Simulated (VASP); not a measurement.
# Mg (P6_3/mmc) in VASP: single point with PBEsol+D4

Aim: the single point of Mg with PBEsol+D4.

Program: VASP 6.6.1. These are calculated values, not measurements. Logs are shortened: lines on timing, memory, paths and dates and some standing lists are left out, and cuts for length are marked.

## 1. The cell of the first run

Symmetry: P6_3/mmc, No. 194, hexagonal system. The conventional cell has a = 3.179 Å, b = 3.179 Å, c = 5.093 Å, α = 90.00°, β = 90.00°, γ = 120.00°. Mg (site symmetry -6m2) has 12 Mg at 3.14 to 3.18 Å within 4.1 Å.

## 2. Single point, PBEsol+D4

INCAR reads:

```
PREC = Accurate
ENCUT = 600
EDIFF = 1E-6
ISMEAR = 0
SIGMA = 0.1
LREAL = False
LASPH = True
NELM = 120
ALGO = Normal
ISIF = 2
LWAVE = False
LCHARG = True
GGA = PS
IVDW = 13
LELF = True
LVHAR = True
NBANDS = 9
GGA_COMPAT = False
```

KPOINTS reads:

```
Automatic mesh
0
Gamma
  15 15 8
```

POSCAR reads:

```
Mg
1.0
    3.1792313587      0.0000000000      0.0000000000
   -1.5896156793      2.7532951211      0.0000000000
    0.0000000000      0.0000000000      5.0929575687
Mg
2
Direct
    0.3333333333      0.6666666667      0.2500000000
    0.6666666667      0.3333333333      0.7500000000
```

Potentials or basis: VASP PAW PBE potentials, release 64 (Mg).

Launch:

```console
> cat potpaw_PBE.64/Mg/POTCAR > POTCAR
> mpirun -np 1 vasp_std > vasp.out
```

OUTCAR:

```text
PREC = Accurate
   ENCUT = 600
   EDIFF = 1E-6
   ISMEAR = 0
   LREAL = False
   LASPH = True
   NELM = 120
   ISIF = 2
   GGA = PS
   IVDW = 13

 ion  position               nearest neighbor table
   1  0.333  0.667  0.250-   2 3.14   2 3.14   2 3.14   2 3.14   2 3.14   2 3.14
   2  0.667  0.333  0.750-   1 3.14   1 3.14   1 3.14   1 3.14   1 3.14   1 3.14

  LATTYP: Found a hexagonal cell.
 ALAT       =     3.1792313587
 C/A-ratio  =     1.6019461920

  Lattice vectors:

 A1 = (   3.1792313587,   0.0000000000,   0.0000000000)
 A2 = (  -1.5896156793,   2.7532951211,   0.0000000000)
 A3 = (   0.0000000000,   0.0000000000,   5.0929575687)

Analysis of symmetry for initial positions (statically):
=====================================================================
 Subroutine PRICEL returns:
 Original cell was already a primitive cell.

 Routine SETGRP: Setting up the symmetry group for a
 hexagonal supercell.

 Subroutine GETGRP returns: Found 24 space group operations
 (whereof 12 operations were pure point group operations)
 out of a pool of 24 trial point group operations.

The static configuration has the point symmetry D_3d.
 The point group associated with its full space group is D_6h.

Analysis of symmetry for dynamics (positions and initial velocities):
=====================================================================
 Subroutine PRICEL returns:
 Original cell was already a primitive cell.

 Routine SETGRP: Setting up the symmetry group for a
 hexagonal supercell.

 Subroutine GETGRP returns: Found 24 space group operations
 (whereof 12 operations were pure point group operations)
 out of a pool of 24 trial point group operations.

The dynamic configuration has the point symmetry D_3d.
 The point group associated with its full space group is D_6h.

 Subroutine INISYM returns: Found 24 space group operations
 (whereof 12 operations are pure point group operations),
 and found     1 'primitive' translations

----------------------------------------------------------------------------------------

                                     Primitive cell

  volume of cell :      44.5805

  direct lattice vectors                    reciprocal lattice vectors
     3.179231359  0.000000000  0.000000000     0.314541437  0.181600583  0.000000000
    -1.589615679  2.753295121  0.000000000     0.000000000  0.363201167  0.000000000
     0.000000000  0.000000000  5.092957569     0.000000000  0.000000000  0.196349564

  length of vectors
     3.179231359  3.179231359  5.092957569     0.363201167  0.363201167  0.196349564

  position of ions in fractional coordinates (direct lattice)
     0.333333333  0.666666667  0.250000000
     0.666666667  0.333333333  0.750000000

  ion indices of the primitive-cell ions
   primitive index   ion index
                 1           1
                 2           2

----------------------------------------------------------------------------------------

 KPOINTS: Automatic mesh

Automatic generation of k-mesh.
 Grid dimensions read from file:
 generate k-points for:   15   15    8

 Generating k-lattice:

  Cartesian coordinates                     Fractional coordinates (reciprocal lattice)
     0.020969429  0.012106706  0.000000000     0.066666667  0.000000000  0.000000000
     0.000000000  0.024213411  0.000000000     0.000000000  0.066666667  0.000000000
     0.000000000  0.000000000  0.024543696     0.000000000  0.000000000  0.125000000

  Length of vectors
     0.024213411  0.024213411  0.024543696

  Shift w.r.t. Gamma in fractional coordinates (k-lattice)
     0.000000000  0.000000000  0.000000000

 Subroutine IBZKPT returns following result:
 ===========================================

 Found    135 irreducible k-points:

 Following reciprocal coordinates:
            Coordinates               Weight
  0.000000  0.000000  0.000000      1.000000
  0.066667  0.000000  0.000000      6.000000
  0.133333 -0.000000  0.000000      6.000000
  0.200000  0.000000  0.000000      6.000000
  0.266667 -0.000000  0.000000      6.000000
  0.333333 -0.000000  0.000000      6.000000
[... 16 lines left out ...]
  0.333333  0.200000  0.000000     12.000000
  0.400000  0.200000  0.000000      6.000000
 [... further k-points ...]
   k-points           NKPTS =    135   k-points in BZ     NKDIM =    135   number of bands    NBANDS=      9
   number of dos      NEDOS =    301   number of ions     NIONS =      2
   total plane-waves  NPLWV =  32928
   dimension x,y,z NGX =    28 NGY =   28 NGZ =   42
   dimension x,y,z NGXF=    56 NGYF=   56 NGZF=   84
   ions per type =               2
   NGX,Y,Z   is equivalent  to a cutoff of  14.64, 14.64, 13.71 a.u.
   NGXF,Y,Z  is equivalent  to a cutoff of  29.28, 29.28, 27.42 a.u.
 SYSTEM =  unknown system
   PREC   = accura    normal or accurate (medium, high low for compatibility)
   ISTART =      0    job   : 0-new  1-cont  2-samecut
   ICHARG =      2    charge: 1-file 2-atom 10-const
   ISPIN  =      1    spin polarized calculation?
   LNONCOLLINEAR =      F non collinear calculations
   LSORBIT =      F    spin-orbit coupling
   LASPH  =      T    aspherical Exc in radial PAW
   ENCUT  =  600.0 eV  44.10 Ry    6.64 a.u.   6.35  6.35 10.17*2*pi/ulx,y,z
   NELM   =    120;   NELMIN=  2; NELMDL= -5     # of ELM steps
   EDIFF  = 0.1E-05   stopping-criterion for ELM
   LREAL  =      F    real-space projection
[... 7 lines left out ...]
   TEBEG  =    0.0;   TEEND  =   0.0 temperature during run
   PSTRESS=    0.0 pullay stress
   NELECT =       4.0000    total number of electrons
   NUPDOWN=      -1.0000    fix difference up-down
   EMIN   =  10.00;   EMAX   =-10.00  energy-range for DOS
   EFERMI =   0.00;   METHOD = LEGACY
   ISMEAR =     0;   SIGMA  =   0.10  broadening in eV -4-tet -1-fermi 0-gaus
   EFERMI_NEDOS =   21; number of points for ismear=-14 and -15
   IALGO  =     38    algorithm
   IMIX   =      4    mixing-type and parameters
     AMIX     =   0.40;   BMIX     =  1.00
     AMIX_MAG =   1.60;   BMIX_MAG =  1.00
  volume/ion in A,a.u.               =      22.29       150.42
  Fermi-wavevector in a.u.,A,eV,Ry     =   0.732903  1.384986  7.308326  0.537147
  Thomas-Fermi vector in A             =   1.825480
   LORBIT       =      0    0 simple, 1 ext, 2 COOP (PROOUT), +10 PAW based schemes
   GGA     = PS    functional components
   LHFCALC =     F    Hartree Fock is set to
   AEXX    =    0.0000 exact exchange contribution
   IVDW    =    13    specifies the selected vdW correction
   LEPSILON=     F    determine dielectric tensor
   LRPA    =     F    only Hartree local field effects (RPA)
 non-spin polarized calculation
 Gauss-broadening in eV      SIGMA  =   0.10
  energy-cutoff  :      600.00
  volume of cell :       44.58
 maximum number of plane-waves:      1508
 NGX is ok and might be reduce to    28

 number of electron       4.0000000 magnetization

 Free energy of the ion-electron system (eV)
  ---------------------------------------------------
  ext. energy  EPLUGINS =         0.00000000
  ---------------------------------------------------
  free energy    TOTEN  =        -3.44964907 eV

  energy without entropy =       -3.44491644  energy(sigma->0) =       -3.44728276

 E-fermi :   2.7436     XC(G=0):  -8.6264

 val. band max:        2.7185775947   @ k =   0.3333   0.1333   0.1250
 cond. band min:       2.7518226994   @ k =   0.2667   0.2667   0.2500
 fundamental gap:      0.0332451047
 Fermi energy:         2.7435882172

 k-point     1 :       0.0000    0.0000    0.0000
  band No.  band energies     occupation
      1      -4.3105      2.00000
      2       1.0842      2.00000
      3       1.6356      2.00000
      4      13.6999      0.00000
      5      13.6999      0.00000
      6      13.8456      0.00000
      7      13.8456      0.00000
      8      14.7944      0.00000
      9      16.3124      0.00000

 k-point     2 :       0.0667    0.0000    0.0000
  band No.  band energies     occupation
      1      -4.2220      2.00000
      2       1.1646      2.00000
      3       1.7212      2.00000
      4      11.9460      0.00000
      5      12.7421      0.00000
      6      13.5701      0.00000
      7      14.9275      0.00000
      8      15.6380      0.00000
      9      16.6876      0.00000

 k-point     3 :       0.1333   -0.0000    0.0000
  band No.  band energies     occupation
      1      -3.9572      2.00000
      2       1.4059      2.00000
      3       1.9756      2.00000
      4       9.8881      0.00000
      5      11.8587      0.00000
      6      12.6156      0.00000
      7      14.7070      0.00000
      8      15.4616      0.00000
      9      16.0505      0.00000

 k-point     4 :       0.2000    0.0000    0.0000
  band No.  band energies     occupation
      1      -3.5175      2.00000
      2       1.8083      2.00000
      3       2.3904      2.00000
      4       7.9202      0.00000
      5      11.1224      0.00000
      6      11.6032      0.00000
      7      12.7419      0.00000
      8      14.1530      0.00000
      9      15.7349      0.00000
[... 205 lines left out ...]
 k-point    22 :       0.2667    0.2000    0.0000
  band No.  band energies     occupation
      1      -1.0937      2.00000
      2       3.6444      0.00000
      3       4.0666      0.00000
      4       4.6191      0.00000
      5       5.8427      0.00000
      6       8.9069      0.00000
      7      10.0235      0.00000
      8      10.2684      0.00000
      9      11.5265      0.00000

 k-point    23 :       0.3333    0.2000    0.0000
  band No.  band energies     occupation
      1      -0.0759      2.00000
      2       2.3893      2.00000
      3       4.6318      0.00000
      4       5.0319      0.00000
      5       6.2263      0.00000
      6       7.4835      0.00000
      7       8.8113      0.00000
      8       9.9878      0.00000
      9      11.2397      0.00000

 k-point    24 :       0.4000    0.2000    0.0000
  band No.  band energies     occupation
      1       1.0735      2.00000
      2       1.1123      2.00000
      3       4.6289      0.00000
      4       5.9997      0.00000
      5       6.3579      0.00000
      6       6.6873      0.00000
      7       8.1213      0.00000
      8       9.8990      0.00000
      9      11.1506      0.00000

 [... further k-points ...]

------------------------ aborting loop because EDIFF is reached ----------------------------------------

  DFT-D4 for vdW energy calculation

  Edisp (eV):   -0.08997

  FORCE on cell =-STRESS in cart. coord.  units (eV):
  Direction    XX          YY          ZZ          XY          YZ          ZX
  --------------------------------------------------------------------------------------
  -------------------------------------------------------------------------------------
  Total      -0.00370    -0.00370    -0.00559    -0.00000    -0.00000     0.00000
  in kB      -0.13288    -0.13288    -0.20081    -0.00000    -0.00000     0.00000
  external pressure =       -0.16 kB  Pullay stress =        0.00 kB

 VOLUME and BASIS-vectors are now :
 -----------------------------------------------------------------------------
  energy-cutoff  :      600.00
  volume of cell :       44.58
      direct lattice vectors                 reciprocal lattice vectors
     3.179231359  0.000000000  0.000000000     0.314541437  0.181600583  0.000000000
    -1.589615679  2.753295121  0.000000000     0.000000000  0.363201167  0.000000000
     0.000000000  0.000000000  5.092957569     0.000000000  0.000000000  0.196349564

 POSITION                                       TOTAL-FORCE (eV/Angst)
 -----------------------------------------------------------------------------------
     -0.00000      1.83553      1.27324        -0.000000      0.000000      0.000000
      1.58962      0.91777      3.81972         0.000000     -0.000000      0.000000
 -----------------------------------------------------------------------------------
    total drift:                               -0.000000      0.000000     -0.000000

  FREE ENERGIE OF THE ION-ELECTRON SYSTEM (eV)
  ---------------------------------------------------
  free  energy   TOTEN  =        -3.5396172671 eV

  energy  without entropy=       -3.5348846318  energy(sigma->0) =       -3.53725095
```

Run time: 21 s. Hardware: 1 thread of Intel Xeon (Emerald Rapids), shared host; peak memory 0.22 GiB.

Results:

| Quantity | Value |
| --- | --- |
| Free energy | -3.5396 eV |
| Pressure | 0.0 GPa |
| Band gap on the k mesh | zero (bands 2 and 3 overlap by 2.01 eV) |
| Dispersion energy per atom | -0.045 eV |

Caveat: the PAW data sets were made with another functional, which shifts forces and pressure a little.

The gap in the log of VASP goes by the Fermi energy; the results here count the filled bands.